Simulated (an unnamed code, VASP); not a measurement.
**Two plane-wave programs on Ti**

INCAR

```
ALGO = Fast
EDIFF = 1E-6
ENCUT = 520
ISIF = 2
ISMEAR = 0
LASPH = T
LCHARG = F
LREAL = F
LWAVE = F
NBANDS = 25
NELM = 60
PREC = Accurate
SIGMA = 0.15
```

The input KPOINTS:

```
k-points
0
Gamma
  12 12 14
```

File POSCAR:

```
Ti
1.0
    4.4510581778      0.0000000000      0.0000000000
   -2.2255290889      3.8547294557      0.0000000000
    0.0000000000      0.0000000000      2.7704392760
Ti
3
Direct
   -0.0147605350      0.0000000000      0.0000000000
    0.3407136008      0.6666666667      0.4742640091
    0.6740469342      0.3333333333      0.5257359909
```

Input for the unnamed code:

```yaml
crystal:
  lattice:
    - [4.4510581778, 0.0, 0.0]
    - [-2.2255290889, 3.8547294557, 0.0]
    - [0.0, 0.0, 2.770439276]
  atoms:
    - { symbol: Ti, position: [-0.014760535, 0.0, 0.0] }
    - { symbol: Ti, position: [0.3407136008, 0.6666666667, 0.4742640091] }
    - { symbol: Ti, position: [0.6740469342, 0.3333333333, 0.5257359909] }
basis:
  ecutwfc: 520.0
kpoints:
  mp_grid: { grid: [12, 12, 14] }
hamiltonian:
  xc: lda
  pseudopotentials: { kind: paw, paw: { folder: soft_1 } }
scf:
  occupations: { method: gaussian, width: 0.15 }
output:
  forces: true
  stress: true
  eigenvalues: true
```

Change from the starting cell: mode 4 frozen in at -0.071 Å and mode 5 at -0.066 Å (largest displacements).

Alike in both runs: task single point; functional LDA; k mesh 12 × 12 × 14; occupations gaussian, width 0.15 eV; no spin polarisation.

|  | VASP | unnamed code |
| --- | --- | --- |
| version | VASP 6.6.1 | unnamed code |
| potentials or method | VASP PAW LDA potentials, release 64 (Ti_sv) | scalar-relativistic, plane waves, PAW |
| plane-wave cutoff (eV) | 520 | 520 |
| valence electrons in the cell | 36 | 36 |

```csv
,VASP,unnamed code,unnamed code less VASP
gap on the k mesh at the Fermi level (eV),none,none,-
pressure (GPa),0.0,0.3,+0.35
"traceless stress, the component that is largest in VASP (GPa)",-0.16,-0.16,+0.004
rms of the force components (eV/Å),0.183,0.184,+0.0019
```

The unnamed code warns that its potentials were made for another functional, while VASP's fit it. LDA's correlation is that of Perdew and Zunger in VASP and of Perdew and Wang (1992) in the unnamed code. Atom by atom the forces differ by 0.002 eV/Å (rms over components). A gap of «none» marks a metal or a gap that the smearing closes.

Time and hardware:

- unnamed code: 93 s of wall time on 2 threads of an Arm Neoverse N1, started by `dft run input.yaml --threads 2 --pin off --max-ram 4096MiB --backend cpu --events-out ev --progress --plain --runs-dir out`.

Each run was timed once on a host shared with other jobs, which can slow it. A time includes anything else that the run computed. The unnamed code was a development build. These times show the scale of the cost.
